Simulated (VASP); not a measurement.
# InAs (F-43m) in VASP: a series of runs

The runs below take InAs through single point, with PBE, HSE06.

All numbers are computed with VASP 6.6.1; they aren't measurements. Logs are shortened: lines on timing, memory, paths and dates and some standing lists are left out, and cuts for length are marked.

### Step 1. The cell of the first run

The structure is cubic, space group F-43m (No. 216). Conventional cell: a = 6.109 Å, b = 6.109 Å, c = 6.109 Å, α = 90.00°, β = 90.00°, γ = 90.00°. In (site symmetry -43m) has 4 As at 2.65 Å within 3.5 Å. Within 3.5 Å of As (site symmetry -43m) lie 4 In at 2.65 Å.

### Step 2. Single point, PBE

The input, INCAR:

```
ALGO = Normal
EDIFF = 1E-6
ENCUT = 520
GGA = PE
ISIF = 2
ISMEAR = -1
LASPH = T
LCHARG = T
LELF = T
LREAL = F
LVHAR = T
LWAVE = F
NBANDS = 16
NELM = 60
PREC = Accurate
SIGMA = 0.02
```

The input, KPOINTS:

```
k-points
0
Gamma
  6 6 6
```

The input, POSCAR:

```
InAs
1.0
    0.0000000000      3.0545915928      3.0545915928
    3.0545915928      0.0000000000      3.0545915928
    3.0545915928      3.0545915928      0.0000000000
In As
1 1
Direct
    0.0000000000      0.0000000000      0.0000000000
    0.2500000000      0.2500000000      0.2500000000
```

Potentials or basis: VASP PAW PBE potentials, release 64 (In_d, As).

The run is started by

```console
$ cat potpaw_PBE.64/In_d/POTCAR potpaw_PBE.64/As/POTCAR > POTCAR
$ mpirun -np 1 vasp_std > vasp.out
```

OUTCAR:

```text
EDIFF = 1E-6
   ENCUT = 520
   GGA = PE
   ISIF = 2
   ISMEAR = -1
   LASPH = T
   LREAL = F
   NELM = 60
   PREC = Accurate

 ion  position               nearest neighbor table
   1  0.000  0.000  0.000-   2 2.65   2 2.65   2 2.65   2 2.65
   2  0.250  0.250  0.250-   1 2.65   1 2.65   1 2.65   1 2.65

  LATTYP: Found a face centered cubic cell.
 ALAT       =     6.1091831856

  Lattice vectors:

 A1 = (   0.0000000000,   3.0545915928,   3.0545915928)
 A2 = (   3.0545915928,   0.0000000000,   3.0545915928)
 A3 = (   3.0545915928,   3.0545915928,   0.0000000000)

Analysis of symmetry for initial positions (statically):
=====================================================================
 Subroutine PRICEL returns:
 Original cell was already a primitive cell.

 Routine SETGRP: Setting up the symmetry group for a
 face centered cubic supercell.

 Subroutine GETGRP returns: Found 24 space group operations
 (whereof 24 operations were pure point group operations)
 out of a pool of 48 trial point group operations.

The static configuration has the point symmetry T_d .

Analysis of symmetry for dynamics (positions and initial velocities):
=====================================================================
 Subroutine PRICEL returns:
 Original cell was already a primitive cell.

 Routine SETGRP: Setting up the symmetry group for a
 face centered cubic supercell.

 Subroutine GETGRP returns: Found 24 space group operations
 (whereof 24 operations were pure point group operations)
 out of a pool of 48 trial point group operations.

The dynamic configuration has the point symmetry T_d .

 Subroutine INISYM returns: Found 24 space group operations
 (whereof 24 operations are pure point group operations),
 and found     1 'primitive' translations

----------------------------------------------------------------------------------------

                                     Primitive cell

  volume of cell :      57.0019

  direct lattice vectors                    reciprocal lattice vectors
     0.000000000  3.054591593  3.054591593    -0.163688004  0.163688004  0.163688004
     3.054591593  0.000000000  3.054591593     0.163688004 -0.163688004  0.163688004
     3.054591593  3.054591593  0.000000000     0.163688004  0.163688004 -0.163688004

  length of vectors
     4.319844858  4.319844858  4.319844858     0.283515939  0.283515939  0.283515939
[... 68 lines left out ...]
   LSORBIT =      F    spin-orbit coupling
   LASPH  =      T    aspherical Exc in radial PAW
   ENCUT  =  520.0 eV  38.22 Ry    6.18 a.u.   8.03  8.03  8.03*2*pi/ulx,y,z
   NELM   =     60;   NELMIN=  2; NELMDL= -5     # of ELM steps
   EDIFF  = 0.1E-05   stopping-criterion for ELM
   LREAL  =      F    real-space projection
   EDIFFG = 0.1E-04   stopping-criterion for IOM
   NSW    =      0    number of steps for IOM
   IBRION =     -1    ionic relax: 0-MD 1-quasi-New 2-CG
   NFREE  =      0    steps in history (QN), initial steepest desc. (CG)
   ISIF   =      2    stress and relaxation
   ISYM   =      2    0-nonsym 1-usesym 2-fastsym
   POTIM  = 0.5000    time-step for ionic-motion
   TEBEG  =    0.0;   TEEND  =   0.0 temperature during run
   PSTRESS=    0.0 pullay stress
   NELECT =      18.0000    total number of electrons
   NUPDOWN=      -1.0000    fix difference up-down
   EMIN   =  10.00;   EMAX   =-10.00  energy-range for DOS
   EFERMI =   0.00;   METHOD = LEGACY
   ISMEAR =    -1;   SIGMA  =   0.02  broadening in eV -4-tet -1-fermi 0-gaus
   EFERMI_NEDOS =   21; number of points for ismear=-14 and -15
   IALGO  =     38    algorithm
   IMIX   =      4    mixing-type and parameters
     AMIX     =   0.40;   BMIX     =  1.00
     AMIX_MAG =   1.60;   BMIX_MAG =  1.00
  volume/ion in A,a.u.               =      28.50       192.33
  Fermi-wavevector in a.u.,A,eV,Ry     =   1.114814  2.106693 16.909468  1.242811
  Thomas-Fermi vector in A             =   2.251413
   LORBIT       =      0    0 simple, 1 ext, 2 COOP (PROOUT), +10 PAW based schemes
   GGA     = PE    functional components
   LHFCALC =     F    Hartree Fock is set to
   AEXX    =    0.0000 exact exchange contribution
   IVDW    =     0    specifies the selected vdW correction
   LEPSILON=     F    determine dielectric tensor
   LRPA    =     F    only Hartree local field effects (RPA)
 non-spin polarized calculation
  energy-cutoff  :      520.00
  volume of cell :       57.00
 maximum number of plane-waves:      1572
   NGX = 17   NGY = 17   NGZ = 17

 number of electron      17.9999996 magnetization

 Free energy of the ion-electron system (eV)
  ---------------------------------------------------
  ext. energy  EPLUGINS =         0.00000000
  ---------------------------------------------------
  free energy    TOTEN  =        -7.68730152 eV

  energy without entropy =       -7.68694789  energy(sigma->0) =       -7.68712470

 E-fermi :   4.2225     XC(G=0):  -8.9561

 val. band max:        4.2086801957   @ k =   0.0000   0.0000   0.0000
 cond. band min:       5.0964711309   @ k =   0.5000   0.0000   0.0000
 fundamental gap:      0.8877909352
 Fermi energy:         4.2225430673

 k-point     1 :       0.0000    0.0000    0.0000
  band No.  band energies     occupation
      1     -10.1301      2.00000
      2     -10.1301      2.00000
      3     -10.1301      2.00000
      4     -10.0169      2.00000
      5     -10.0169      2.00000
      6      -7.4584      2.00000
[... 281 lines left out ...]
      3     -10.0623      2.00000
      4     -10.0362      2.00000
      5     -10.0047      2.00000
      6      -5.5387      2.00000
[... 8 lines left out ...]
     15      15.6673      0.00000
     16      15.9136      0.00000

------------------------ aborting loop because EDIFF is reached ----------------------------------------

  FORCE on cell =-STRESS in cart. coord.  units (eV):
  Direction    XX          YY          ZZ          XY          YZ          ZX
  --------------------------------------------------------------------------------------
  -------------------------------------------------------------------------------------
  Total        0.7575344      0.7575344      0.7575344      0.0000000      0.0000000     -0.0000000
  in kB       21.2923459     21.2923459     21.2923459      0.0000000      0.0000000     -0.0000000
  external PRESSURE =      21.2923459 kB  Pullay stress =       0.0000000 kB

 VOLUME and BASIS-vectors are now :
 -----------------------------------------------------------------------------
  energy-cutoff  :      520.00
  volume of cell :       57.00
      direct lattice vectors                 reciprocal lattice vectors
     0.000000000  3.054591593  3.054591593    -0.163688004  0.163688004  0.163688004
     3.054591593  0.000000000  3.054591593     0.163688004 -0.163688004  0.163688004
     3.054591593  3.054591593  0.000000000     0.163688004  0.163688004 -0.163688004

 POSITION                                       TOTAL-FORCE (eV/Angst)
 -----------------------------------------------------------------------------------
      0.00000      0.00000      0.00000        -0.000000     -0.000000     -0.000000
      1.52730      1.52730      1.52730         0.000000      0.000000      0.000000
 -----------------------------------------------------------------------------------
    total drift:                               -0.000000     -0.000000     -0.000000

  FREE ENERGIE OF THE ION-ELECTRON SYSTEM (eV)
  ---------------------------------------------------
  free  energy   TOTEN  =        -7.6873015157 eV

  energy  without entropy=       -7.6869478888  energy(sigma->0) =       -7.68712470
```

OSZICAR:

```text
N       E                     dE             d eps       ncg     rms          rms(c)
DAV:   1     0.113144630852E+03    0.11314E+03   -0.79977E+03   512   0.116E+03
DAV:   2    -0.633173371870E+00   -0.11378E+03   -0.10944E+03   584   0.287E+02
DAV:   3    -0.776276666446E+01   -0.71296E+01   -0.71023E+01   616   0.718E+01
DAV:   4    -0.794943069828E+01   -0.18666E+00   -0.18649E+00   728   0.132E+01
DAV:   5    -0.795725663587E+01   -0.78259E-02   -0.78259E-02   672   0.213E+00    0.436E+00
DAV:   6    -0.770841167654E+01    0.24884E+00   -0.37490E-01   824   0.100E+01    0.239E+00
DAV:   7    -0.768515744287E+01    0.23254E-01   -0.11043E-01   688   0.286E+00    0.719E-01
DAV:   8    -0.768645780809E+01   -0.13004E-02   -0.12932E-02   672   0.126E+00    0.177E-01
DAV:   9    -0.768707512338E+01   -0.61732E-03   -0.93340E-04   624   0.258E-01    0.106E-01
DAV:  10    -0.768725104611E+01   -0.17592E-03   -0.19781E-04   640   0.194E-01    0.552E-02
DAV:  11    -0.768730130525E+01   -0.50259E-04   -0.10880E-04   552   0.113E-01    0.322E-02
DAV:  12    -0.768730151569E+01   -0.21045E-06   -0.50371E-06   616   0.267E-02
   1 F= -.76873015E+01 E0= -.76871247E+01  d E =-.353627E-03
```

Run time: 8.2 s. Hardware: 1 thread of Intel Xeon Platinum 8488C (Sapphire Rapids), shared host; peak memory 0.18 GiB.

What came out:

- Free energy: -7.6873 eV
- Pressure: 2.1 GPa
- Band gap on the k mesh: zero (filled and empty bands touch)

Levels at points of the mesh, in eV from the Fermi level:
| k point | band 6 | band 7 | band 8 | band 9 | band 10 | band 11 | band 12 | band 13 |
| --- | --- | --- | --- | --- | --- | --- | --- | --- |
| (0.00, 0.00, 0.00) | -11.68 | -0.37 | -0.01 | -0.01 | -0.01 | 3.87 | 3.87 | 3.87 |
| (0.50, 0.00, 0.00) | -10.30 | -5.63 | -0.96 | -0.96 | 0.87 | 4.64 | 4.64 | 6.80 |
| (0.50, 0.50, 0.00) | -9.79 | -5.72 | -2.24 | -2.24 | 1.58 | 2.04 | 8.98 | 9.04 |

Caveat: semilocal functionals underestimate gaps, and a narrow one can read as zero; spin-orbit coupling is left out, which moves the levels of the heavy elements.

### Step 3. Single point, HSE06

POSCAR is that of step 2.

The input, INCAR.step1:

```
SYSTEM = InAs
  PREC = Accurate
  ENCUT = 520
  EDIFF = 1E-5
  ISMEAR = -1
  SIGMA = 0.02
  LREAL = .False.
  LASPH = .True.
  NELM = 100
  ALGO = Normal
  ISIF = 2
  LWAVE = .True.
  LCHARG = .False.
  GGA = PE
  NBANDS = 16
```

The input, INCAR.step2:

```
SYSTEM = InAs
  PREC = Accurate
  ENCUT = 520
  EDIFF = 1E-6
  ISMEAR = -1
  SIGMA = 0.02
  LREAL = .False.
  LASPH = .True.
  NELM = 100
  ALGO = Normal
  ISIF = 2
  LWAVE = .False.
  LCHARG = .False.
  GGA = PE
  LHFCALC = .True.
  HFSCREEN = 0.2079
  PRECFOCK = Normal
  ISTART = 1
  NBANDS = 16
```

The input, KPOINTS:

```
regular mesh
0
Gamma
  4 4 4
  0 0 0
```

Potentials or basis: VASP PAW PBE potentials, release 64 (In_d, As).

The run is started by

```console
$ cat potpaw_PBE.64/In_d/POTCAR potpaw_PBE.64/As/POTCAR > POTCAR
$ cp INCAR.step1 INCAR
$ mpirun -np 1 vasp_std > vasp.out
$ cp INCAR.step2 INCAR
$ mpirun -np 1 vasp_std > vasp.out
```

OUTCAR:

```text
SYSTEM = InAs
   PREC = Accurate
   ENCUT = 520
   EDIFF = 1E-6
   ISMEAR = -1
   LREAL = .False.
   LASPH = .True.
   NELM = 100
   ISIF = 2
   GGA = PE
   LHFCALC = .True.
   HFSCREEN = 0.2079
   PRECFOCK = Normal
   ISTART = 1

 ion  position               nearest neighbor table
   1  0.000  0.000  0.000-   2 2.65   2 2.65   2 2.65   2 2.65
   2  0.250  0.250  0.250-   1 2.65   1 2.65   1 2.65   1 2.65

  LATTYP: Found a face centered cubic cell.
 ALAT       =     6.1091831856

  Lattice vectors:

 A1 = (   0.0000000000,   3.0545915928,   3.0545915928)
 A2 = (   3.0545915928,   0.0000000000,   3.0545915928)
 A3 = (   3.0545915928,   3.0545915928,   0.0000000000)

Analysis of symmetry for initial positions (statically):
=====================================================================
 Subroutine PRICEL returns:
 Original cell was already a primitive cell.

 Routine SETGRP: Setting up the symmetry group for a
 face centered cubic supercell.

 Subroutine GETGRP returns: Found 24 space group operations
 (whereof 24 operations were pure point group operations)
 out of a pool of 48 trial point group operations.

[... 151 lines left out ...]

 E-fermi :   4.0236     XC(G=0):  -7.4597

 val. band max:        3.8132012671   @ k =   0.0000   0.0000   0.0000
 cond. band min:       4.2120284697   @ k =   0.0000   0.0000   0.0000
 fundamental gap:      0.3988272026
 Fermi energy:         4.0236014285

 k-point     1 :       0.0000    0.0000    0.0000
  band No.  band energies     occupation
      1     -12.2899      2.00000
      2     -12.2899      2.00000
      3     -12.2899      2.00000
      4     -12.1699      2.00000
      5     -12.1699      2.00000
      6      -8.9889      2.00000
[... 129 lines left out ...]
      3     -12.2222      2.00000
      4     -12.1838      2.00000
      5     -12.1626      2.00000
      6      -6.8573      2.00000
[... 8 lines left out ...]
     15      16.4253      0.00000
     16      16.4730      0.00000

------------------------ aborting loop because EDIFF is reached ----------------------------------------

  FORCE on cell =-STRESS in cart. coord.  units (eV):
  Direction    XX          YY          ZZ          XY          YZ          ZX
  --------------------------------------------------------------------------------------
  -------------------------------------------------------------------------------------
  Total       -0.0352256     -0.0352256     -0.0352256      0.0000000      0.0000000      0.0000000
  in kB       -0.9901002     -0.9901002     -0.9901002      0.0000000      0.0000000      0.0000000
  external PRESSURE =      -0.9901002 kB  Pullay stress =       0.0000000 kB

 VOLUME and BASIS-vectors are now :
 -----------------------------------------------------------------------------
  energy-cutoff  :      520.00
  volume of cell :       57.00
      direct lattice vectors                 reciprocal lattice vectors
     0.000000000  3.054591593  3.054591593    -0.163688004  0.163688004  0.163688004
     3.054591593  0.000000000  3.054591593     0.163688004 -0.163688004  0.163688004
     3.054591593  3.054591593  0.000000000     0.163688004  0.163688004 -0.163688004

 POSITION                                       TOTAL-FORCE (eV/Angst)
 -----------------------------------------------------------------------------------
      0.00000      0.00000      0.00000         0.000000      0.000000      0.000000
      1.52730      1.52730      1.52730        -0.000000     -0.000000     -0.000000
 -----------------------------------------------------------------------------------
    total drift:                                0.000026      0.000029      0.000022

  FREE ENERGIE OF THE ION-ELECTRON SYSTEM (eV)
  ---------------------------------------------------
  free  energy   TOTEN  =        -9.1108762520 eV

  energy  without entropy=       -9.1108751416  energy(sigma->0) =       -9.11087570
```

Wall time 8.3 min (1 thread of Intel Xeon Platinum 8488C (Sapphire Rapids), shared host); peak memory 0.29 GiB.

Results:

```yaml
Free_energy: -9.1109 eV
Pressure: -0.1 GPa
Band_gap_on_the_k_mesh: 0.40 eV
```

Levels at points of the mesh, in eV from the valence-band top:
```csv
k point,band 7,band 8,band 9,band 10,band 11,band 12
"(0.00, 0.00, 0.00)",0.00,0.00,0.00,0.40,4.65,4.65
"(0.50, 0.00, 0.00)",-6.08,-1.02,-1.02,1.60,5.43,5.43
"(0.50, 0.50, 0.00)",-6.17,-2.41,-2.41,2.18,2.73,10.11
```

Caveat: the k points lie up to 0.45 Å⁻¹ apart; the PAW data sets were made with another functional, which shifts forces and pressure a little; spin-orbit coupling is left out, which moves the levels of the heavy elements.

The gap in the log of VASP goes by the Fermi energy; the results here count the filled bands.